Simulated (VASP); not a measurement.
Here is a VASP 6.6.1 calculation.

Contents of INCAR:

```
SYSTEM = Fe
ALGO = Normal ; EDIFF = 1E-6
ENCUT = 520 ; GGA = RP
ISIF = 2 ; ISMEAR = -1
LASPH = .True. ; LCHARG = .True.
LELF = .True. ; LREAL = .False.
LVHAR = .True. ; LWAVE = .False.
NBANDS = 15 ; NELM = 60
PREC = Accurate ; SIGMA = 0.1
```

KPOINTS

```
k-points
0
Gamma
  16 16 9
  0 0 0
```

Contents of POSCAR:

```
Fe
1.0
    2.4109539390      0.0000000000      0.0000000000
   -1.2054769695      2.0879473585      0.0000000000
    0.0000000000      0.0000000000      3.8130209863
Fe
2
Direct
    0.3333333333      0.6666666667      0.2500000000
    0.6666666667      0.3333333333      0.7500000000
```

Potentials or basis: VASP PAW PBE potentials, release 64 (Fe).

The run is started by

```console
$ cat potpaw_PBE.64/Fe/POTCAR > POTCAR
$ mpirun -np 1 vasp_std > vasp.out
```

Problem. What does it give for the pressure?

Solution. 26.2 GPa.

Problem. Estimate the band gap on the k mesh.

Solution. Zero (band 8 reaches 8.73 eV, above the bottom of band 9 at 6.68 eV).

Stress tensor (GPa, compression positive):
```
25.93  0.00  0.00
 0.00 25.93  0.00
 0.00  0.00 26.70
```

Caveat: the PAW data sets were made with another functional, which shifts forces and pressure a little; the run has no spin polarisation. Spin polarisation is off, so any magnetic state and its effect on volume and gap are missing.

The RPBE single point behind this (2 atoms in its input) took 23 s of wall time on one MPI rank of Intel Xeon Platinum 8488C (Sapphire Rapids). The host was shared with other jobs, which can slow a run.
